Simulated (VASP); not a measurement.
Here is a VASP 6.6.1 calculation.

INCAR

```
PREC     = Accurate       # precision mode
ENCUT    = 520            # plane-wave cutoff, eV
EDIFF    = 1E-6           # SCF threshold, eV
ISMEAR   = 0              # smearing method
SIGMA    = 0.05           # smearing width, eV
LREAL    = False          # projectors in reciprocal space
LASPH    = True           # aspherical terms in the spheres
NELM     = 60             # most SCF steps
ALGO     = Normal         # electronic algorithm
ISIF     = 2              # what is computed and relaxed
LWAVE    = False          # write WAVECAR
LCHARG   = False          # write CHGCAR
GGA      = CA             # functional
NBANDS   = 16             # bands
```

Contents of KPOINTS:

```
regular mesh
0
Gamma
  12 12 4
```

File POSCAR:

```
BN
1.0
    2.4889557306      0.0000120615      0.0048477278
   -1.2444690088      2.1554993428     -0.0058865282
    0.0127530182     -0.0104565032      6.4810358367
B N
2 2
Direct
    0.3335959567      0.6664843016      0.2500076952
    0.6664040919      0.3335157243      0.7499922183
    0.3330697013      0.6668499156      0.7499922217
    0.6669302500      0.3331500585      0.2500078648
```

Potentials or basis: VASP PAW LDA potentials, release 64 (B, N).

Command:

```console
$ cat potpaw_LDA.64/B/POTCAR potpaw_LDA.64/N/POTCAR > POTCAR
$ mpirun -np 1 vasp_std > vasp.out
```

Problem. What does it give for the band gap on the k mesh?

Solution. 4.04 eV (least direct gap 4.46 eV).

Problem. Predict the pressure.

Solution. 0.5 GPa.

Stress tensor (GPa, compression positive):
```
 0.77  0.00 -0.02
 0.00  0.77  0.02
-0.02  0.02 -0.14
```

A k mesh can miss the band edges.

The LDA single point behind this (4 atoms in its input) took 51 s (wall time) on one MPI rank of Intel Xeon 6975P-C (Granite Rapids). The host was shared with other jobs, which can slow a run.
